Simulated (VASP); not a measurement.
# HfSi (Pnma) in VASP: single point with r2SCAN

Aim: the single point of HfSi with r2SCAN.

Everything below comes from runs of VASP 6.6.1. Logs are shortened: lines on timing, memory, paths and dates and some standing lists are left out, and cuts for length are marked.

## 1. The cell of the first run

It takes space group Pnma (No. 62, orthorhombic). The conventional cell has a = 6.863 Å, b = 3.775 Å, c = 5.225 Å, α = 90.00°, β = 90.00°, γ = 90.00°. Within 3.8 Å of Hf (site symmetry m) lie 7 Si at 2.70 to 2.88 Å and 10 Hf at 3.33 to 3.78 Å. Si (site symmetry m) has 2 Si at 2.45 Å and 7 Hf at 2.70 to 2.88 Å within 3.2 Å.

## 2. Single point, r2SCAN

Contents of POSCAR:

```
HfSi
1.0
    6.8628443929      0.0000000000      0.0000000000
    0.0000000000      3.7751575195      0.0000000000
    0.0000000000      0.0000000000      5.2250393615
Hf Si
4 4
Direct
    0.1756138749      0.2500000000      0.1261301680
    0.3243861251      0.7500000000      0.6261301680
    0.6756138749      0.2500000000      0.3738698320
    0.8243861251      0.7500000000      0.8738698320
    0.0428633007      0.2500000000      0.6390606761
    0.4571366993      0.7500000000      0.1390606761
    0.5428633007      0.2500000000      0.8609393239
    0.9571366993      0.7500000000      0.3609393239
```

Contents of INCAR.step1:

```
SYSTEM = HfSi
PREC = Accurate
ENCUT = 520
ISMEAR = 0
SIGMA = 0.15
LREAL = .False.
LASPH = .True.
NELM = 80
NBANDS = 38
GGA = PE
ALGO = Normal
EDIFF = 1E-4
LWAVE = .True.
LCHARG = .False.
```

Contents of INCAR.step2:

```
SYSTEM = HfSi
PREC = Accurate
ENCUT = 520
EDIFF = 1E-6
ISMEAR = 0
SIGMA = 0.15
LREAL = .False.
LASPH = .True.
NELM = 80
ALGO = Normal
ISIF = 2
LWAVE = .False.
LCHARG = .True.
METAGGA = R2SCAN
LMIXTAU = .True.
LELF = .True.
LVHAR = .True.
NBANDS = 38
ISTART = 1
```

Contents of KPOINTS:

```
regular mesh
0
Gamma
  6 10 8
  0 0 0
```

Potentials or basis: VASP PAW PBE potentials, release 64 (Hf_pv, Si).

Launch:

```console
> cat potpaw_PBE.64/Hf_pv/POTCAR potpaw_PBE.64/Si/POTCAR > POTCAR
> cp INCAR.step1 INCAR
> mpirun -np 1 vasp_std > vasp.out
> cp INCAR.step2 INCAR
> mpirun -np 1 vasp_std > vasp.out
```

OUTCAR:

```text
SYSTEM = HfSi
   PREC = Accurate
   ENCUT = 520
   EDIFF = 1E-6
   ISMEAR = 0
   LREAL = .False.
   LASPH = .True.
   NELM = 80
   ISIF = 2
   METAGGA = R2SCAN
   ISTART = 1

 ion  position               nearest neighbor table
   1  0.176  0.250  0.126-   6 2.70   6 2.70   5 2.70   8 2.70   8 2.70   5 2.83   7 2.88   4 3.33
                             4 3.33   2 3.38   2 3.38   2 3.38   2 3.38   3 3.67   3 3.67
   2  0.324  0.750  0.626-   5 2.70   5 2.70   6 2.70   7 2.70   7 2.70   6 2.83   8 2.88   3 3.33
                             3 3.33   1 3.38   1 3.38   1 3.38   1 3.38   4 3.67   4 3.67
   3  0.676  0.250  0.374-   8 2.70   8 2.70   7 2.70   6 2.70   6 2.70   7 2.83   5 2.88   2 3.33
                             2 3.33   4 3.38   4 3.38   4 3.38   4 3.38   1 3.67   1 3.67
   4  0.824  0.750  0.874-   7 2.70   7 2.70   8 2.70   5 2.70   5 2.70   8 2.83   6 2.88   1 3.33
                             1 3.33   3 3.38   3 3.38   3 3.38   3 3.38   2 3.67   2 3.67
   5  0.043  0.250  0.639-   8 2.45   8 2.45   2 2.70   2 2.70   1 2.70   4 2.70   4 2.70   1 2.83
                             3 2.88
   6  0.457  0.750  0.139-   7 2.45   7 2.45   1 2.70   1 2.70   2 2.70   3 2.70   3 2.70   2 2.83
                             4 2.88
   7  0.543  0.250  0.861-   6 2.45   6 2.45   4 2.70   4 2.70   3 2.70   2 2.70   2 2.70   3 2.83
                             1 2.88
   8  0.957  0.750  0.361-   5 2.45   5 2.45   3 2.70   3 2.70   4 2.70   1 2.70   1 2.70   4 2.83
                             2 2.88

  LATTYP: Found a simple orthorhombic cell.
 ALAT       =     3.7751575195
 B/A-ratio  =     1.3840586345
 C/A-ratio  =     1.8178961692

  Lattice vectors:

 A1 = (   0.0000000000,   3.7751575195,   0.0000000000)
 A2 = (   0.0000000000,   0.0000000000,   5.2250393615)
 A3 = (   6.8628443929,   0.0000000000,   0.0000000000)

Analysis of symmetry for initial positions (statically):
=====================================================================
 Subroutine PRICEL returns:
 Original cell was already a primitive cell.

 Routine SETGRP: Setting up the symmetry group for a
 simple orthorhombic supercell.

 Subroutine GETGRP returns: Found  8 space group operations
 (whereof  2 operations were pure point group operations)
 out of a pool of  8 trial point group operations.

The static configuration has the point symmetry S_2 .
 The point group associated with its full space group is D_2h.

Analysis of symmetry for dynamics (positions and initial velocities):
=====================================================================
 Subroutine PRICEL returns:
 Original cell was already a primitive cell.

 Routine SETGRP: Setting up the symmetry group for a
 simple orthorhombic supercell.

 Subroutine GETGRP returns: Found  8 space group operations
 (whereof  2 operations were pure point group operations)
 out of a pool of  8 trial point group operations.

The dynamic configuration has the point symmetry S_2 .
 The point group associated with its full space group is D_2h.

 Subroutine INISYM returns: Found  8 space group operations
 (whereof  2 operations are pure point group operations),
 and found     1 'primitive' translations

----------------------------------------------------------------------------------------

                                     Primitive cell

  volume of cell :     135.3720

  direct lattice vectors                    reciprocal lattice vectors
     6.862844393  0.000000000  0.000000000     0.145712177  0.000000000  0.000000000
     0.000000000  3.775157520  0.000000000     0.000000000  0.264889609  0.000000000
     0.000000000  0.000000000  5.225039362     0.000000000  0.000000000  0.191386118

  length of vectors
     6.862844393  3.775157520  5.225039362     0.145712177  0.264889609  0.191386118

  position of ions in fractional coordinates (direct lattice)
     0.175613875  0.250000000  0.126130168
     0.324386125  0.750000000  0.626130168
     0.675613875  0.250000000  0.373869832
     0.824386125  0.750000000  0.873869832
     0.042863301  0.250000000  0.639060676
     0.457136699  0.750000000  0.139060676
     0.542863301  0.250000000  0.860939324
     0.957136699  0.750000000  0.360939324

  ion indices of the primitive-cell ions
   primitive index   ion index
                 1           1
                 2           2
                 3           3
                 4           4
                 5           5
                 6           6
                 7           7
                 8           8

----------------------------------------------------------------------------------------

 KPOINTS: regular mesh

Automatic generation of k-mesh.
 Grid dimensions read from file:
 generate k-points for:    6   10    8

 Generating k-lattice:

  Cartesian coordinates                     Fractional coordinates (reciprocal lattice)
     0.024285363  0.000000000  0.000000000     0.166666667  0.000000000  0.000000000
     0.000000000  0.026488961  0.000000000     0.000000000  0.100000000  0.000000000
     0.000000000  0.000000000  0.023923265     0.000000000  0.000000000  0.125000000

  Length of vectors
     0.024285363  0.026488961  0.023923265

  Shift w.r.t. Gamma in fractional coordinates (k-lattice)
     0.000000000  0.000000000  0.000000000

 Subroutine IBZKPT returns following result:
 ===========================================

 Found    120 irreducible k-points:

 Following reciprocal coordinates:
            Coordinates               Weight
  0.000000  0.000000  0.000000      1.000000
  0.166667  0.000000  0.000000      2.000000
  0.333333  0.000000  0.000000      2.000000
  0.500000  0.000000  0.000000      1.000000
  0.000000  0.100000  0.000000      2.000000
  0.166667  0.100000  0.000000      4.000000
[... 16 lines left out ...]
  0.333333  0.500000  0.000000      2.000000
  0.500000  0.500000  0.000000      1.000000
 [... further k-points ...]
   k-points           NKPTS =    120   k-points in BZ     NKDIM =    120   number of bands    NBANDS=     38
   number of dos      NEDOS =    301   number of ions     NIONS =      8
   total plane-waves  NPLWV =  60480
   dimension x,y,z NGX =    54 NGY =   28 NGZ =   40
   dimension x,y,z NGXF=   108 NGYF=   56 NGZF=   80
   ions per type =               4   4
   NGX,Y,Z   is equivalent  to a cutoff of  13.08, 12.33, 12.73 a.u.
   NGXF,Y,Z  is equivalent  to a cutoff of  26.16, 24.66, 25.45 a.u.
 SYSTEM =  HfSi
   PREC   = accura    normal or accurate (medium, high low for compatibility)
   ISTART =      1    job   : 0-new  1-cont  2-samecut
   ICHARG =      0    charge: 1-file 2-atom 10-const
   ISPIN  =      1    spin polarized calculation?
   LNONCOLLINEAR =      F non collinear calculations
   LSORBIT =      F    spin-orbit coupling
   LASPH  =      T    aspherical Exc in radial PAW
   ENCUT  =  520.0 eV  38.22 Ry    6.18 a.u.  12.76  7.02  9.72*2*pi/ulx,y,z
   NELM   =     80;   NELMIN=  2; NELMDL=  0     # of ELM steps
   EDIFF  = 0.1E-05   stopping-criterion for ELM
   LREAL  =      F    real-space projection
   EDIFFG = 0.1E-04   stopping-criterion for IOM
   NSW    =      0    number of steps for IOM
   IBRION =     -1    ionic relax: 0-MD 1-quasi-New 2-CG
   NFREE  =      0    steps in history (QN), initial steepest desc. (CG)
   ISIF   =      2    stress and relaxation
   ISYM   =      2    0-nonsym 1-usesym 2-fastsym
   POTIM  = 0.5000    time-step for ionic-motion
   TEBEG  =    0.0;   TEEND  =   0.0 temperature during run
   PSTRESS=    0.0 pullay stress
   NELECT =      56.0000    total number of electrons
   NUPDOWN=      -1.0000    fix difference up-down
   EMIN   =  10.00;   EMAX   =-10.00  energy-range for DOS
   EFERMI =   0.00;   METHOD = LEGACY
   ISMEAR =     0;   SIGMA  =   0.15  broadening in eV -4-tet -1-fermi 0-gaus
   EFERMI_NEDOS =   21; number of points for ismear=-14 and -15
   IALGO  =     38    algorithm
   IMIX   =      4    mixing-type and parameters
     AMIX     =   0.40;   BMIX     =  1.00
     AMIX_MAG =   1.60;   BMIX_MAG =  1.00
  volume/ion in A,a.u.               =      16.92       114.19
  Fermi-wavevector in a.u.,A,eV,Ry     =   1.219817  2.305119 20.244827  1.487953
  Thomas-Fermi vector in A             =   2.355056
   LORBIT       =      0    0 simple, 1 ext, 2 COOP (PROOUT), +10 PAW based schemes
   METAGGA = R2SCAN    functional components
   LHFCALC =     F    Hartree Fock is set to
   AEXX    =    0.0000 exact exchange contribution
   IVDW    =     0    specifies the selected vdW correction
   LEPSILON=     F    determine dielectric tensor
   LRPA    =     F    only Hartree local field effects (RPA)
 non-spin polarized calculation
 Gauss-broadening in eV      SIGMA  =   0.15
  energy-cutoff  :      520.00
  volume of cell :      135.37
 maximum number of plane-waves:      3678
 NGX is ok and might be reduce to    54

 number of electron      56.0000005 magnetization

 Free energy of the ion-electron system (eV)
  ---------------------------------------------------
  ext. energy  EPLUGINS =         0.00000000
  ---------------------------------------------------
  free energy    TOTEN  =      -222.55255983 eV

  energy without entropy =     -222.53373443  energy(sigma->0) =     -222.54314713

 E-fermi :   7.5765     XC(G=0): -12.4179

 val. band max:        7.5508545738   @ k =   0.0000   0.1000   0.3750
 cond. band min:       7.5783598113   @ k =   0.0000   0.4000   0.3750
 fundamental gap:      0.0275052375
 Fermi energy:         7.5764805707

 k-point     1 :       0.0000    0.0000    0.0000
  band No.  band energies     occupation
      1     -24.3401      2.00000
      2     -24.3395      2.00000
      3     -24.3001      2.00000
      4     -24.2269      2.00000
      5     -24.2156      2.00000
      6     -24.1956      2.00000
[... 30 lines left out ...]
     37      11.0376      0.00000
     38      11.4346      0.00000
[... 941 lines left out ...]
     37      11.6698      0.00000
     38      11.6698      0.00000

 [... further k-points ...]

------------------------ aborting loop because EDIFF is reached ----------------------------------------

  FORCE on cell =-STRESS in cart. coord.  units (eV):
  Direction    XX          YY          ZZ          XY          YZ          ZX
  --------------------------------------------------------------------------------------
  -------------------------------------------------------------------------------------
  Total       -0.2364185     -0.2769261     -0.3133041      0.0000000      0.0000000      0.0000000
  in kB       -2.7981004     -3.2775219     -3.7080701      0.0000000      0.0000000      0.0000000
  external PRESSURE =      -3.2612308 kB  Pullay stress =       0.0000000 kB

 VOLUME and BASIS-vectors are now :
 -----------------------------------------------------------------------------
  energy-cutoff  :      520.00
  volume of cell :      135.37
      direct lattice vectors                 reciprocal lattice vectors
     6.862844393  0.000000000  0.000000000     0.145712177  0.000000000  0.000000000
     0.000000000  3.775157520  0.000000000     0.000000000  0.264889609  0.000000000
     0.000000000  0.000000000  5.225039362     0.000000000  0.000000000  0.191386118

 POSITION                                       TOTAL-FORCE (eV/Angst)
 -----------------------------------------------------------------------------------
      1.20521      0.94379      0.65904        -0.002130     -0.000000     -0.009230
      2.22621      2.83137      3.27155         0.002130     -0.000000     -0.009230
      4.63663      0.94379      1.95348        -0.002130      0.000000      0.009230
      5.65763      2.83137      4.56600         0.002130      0.000000      0.009230
      0.29416      0.94379      3.33912        -0.000612      0.000000      0.002055
      3.13726      2.83137      0.72660         0.000612     -0.000000      0.002055
      3.72559      0.94379      4.49844        -0.000612      0.000000     -0.002055
      6.56868      2.83137      1.88592         0.000612      0.000000     -0.002055
 -----------------------------------------------------------------------------------
    total drift:                               -0.000000      0.000000      0.000000

  FREE ENERGIE OF THE ION-ELECTRON SYSTEM (eV)
  ---------------------------------------------------
  free  energy   TOTEN  =      -222.5525598258 eV

  energy  without entropy=     -222.5337344291  energy(sigma->0) =     -222.54314713
```

Run time: 40 min. Hardware: 1 thread of Oxide Virtual Turin-like, shared host; peak memory 0.55 GiB.

What came out:

| Property | Result |
| --- | --- |
| Free energy | -222.5526 eV |
| Pressure | -0.3 GPa |
| Largest force | 0.009 eV/Å |
| Band gap on the k mesh | zero (bands 28 and 29 overlap by 0.43 eV) |

Forces in eV/Å, atoms in the order of the input:
```
Hf  -0.002  0.000 -0.009
Hf   0.002  0.000 -0.009
Hf  -0.002  0.000  0.009
Hf   0.002  0.000  0.009
Si  -0.001  0.000  0.002
Si   0.001  0.000  0.002
Si  -0.001  0.000 -0.002
Si   0.001  0.000 -0.002
```

Caveat: the PAW data sets were made with another functional, which shifts forces and pressure a little; spin-orbit coupling is left out, which moves the levels of the heavy elements.

The gap in the log of VASP goes by the Fermi energy; the results here count the filled bands.